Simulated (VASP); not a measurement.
Write the native input for VASP 6.6.1 that does the following.

```yaml
Task: single point
Functional: PBE
Potentials_or_basis: VASP PAW PBE potentials, release 64 (Zr_sv, W_sv)
Cutoff: 500 eV
k_mesh: 4 × 4 × 4
Occupations: gaussian, width 0.1 eV
Spin: collinear spin
Starting_moments: "[1.0, 1.0, 1.0, 0.0] μB"
Dipole_correction: no
Further_INCAR_settings: ALGO = Normal; EDIFF = 1e-06; NBANDS = 37
```

The structure of Zr3W lies in POSCAR:

```
Zr3W
1.0
    0.0000000000      3.4484230160      3.4484230160
    3.4484230160      0.0000000000      3.4484230160
    3.4484230160      3.4484230160      0.0000000000
Zr W
3 1
Direct
    0.2500000000      0.2500000000      0.2500000000
    0.7500000000      0.7500000000      0.7500000000
    0.5000000000      0.5000000000      0.5000000000
    0.0000000000      0.0000000000      0.0000000000
```

The cell was generated, and may not be a known phase.

One way to write it, as run:

INCAR

```
ALGO     = Normal         # electronic algorithm
EDIFF    = 1E-6           # SCF threshold, eV
ENCUT    = 500            # plane-wave cutoff, eV
GGA      = PE             # functional
GGA_COMPAT= F            
ISIF     = 2              # what is computed and relaxed
ISMEAR   = 0              # smearing method
ISPIN    = 2              # spin polarisation
LASPH    = T              # aspherical terms in the spheres
LCHARG   = T              # write CHGCAR
LELF     = T              # ELF
LMAXMIX  = 4              # l up to which the mixer works
LORBIT   = 11             # projections on sites
LREAL    = F              # projectors in reciprocal space
LVHAR    = T            
LWAVE    = F              # write WAVECAR
MAGMOM   = 1 1 1 0        # initial moments
NBANDS   = 37             # bands
NELM     = 200            # most SCF steps
PREC     = Accurate       # precision mode
SIGMA    = 0.1            # smearing width, eV
```

KPOINTS

```
k-points
0
Gamma
  4 4 4
```

Potentials or basis: VASP PAW PBE potentials, release 64 (Zr_sv, W_sv).

Launch:

```sh
$ cat potpaw_PBE.64/Zr_sv/POTCAR potpaw_PBE.64/W_sv/POTCAR > POTCAR
$ mpirun -np 1 vasp_std > vasp.out
```

It gave:

- Pressure: -1.1 GPa
- Band gap on the k mesh: zero (filled and empty bands overlap)
- Net moment: 0.00 μB per cell
- Valence electrons inside the program's atomic spheres: Zr 9.95, 9.96 (each value once); W 11.89

Caveat: the k points lie up to 0.39 Å⁻¹ apart, too coarse for converged energies and pressures of a metal; spin-orbit coupling is left out, which moves the levels of the heavy elements.

Run time: 54 s on 1 thread of Intel Xeon 8259CL (shared host), peak memory 0.25 GiB.
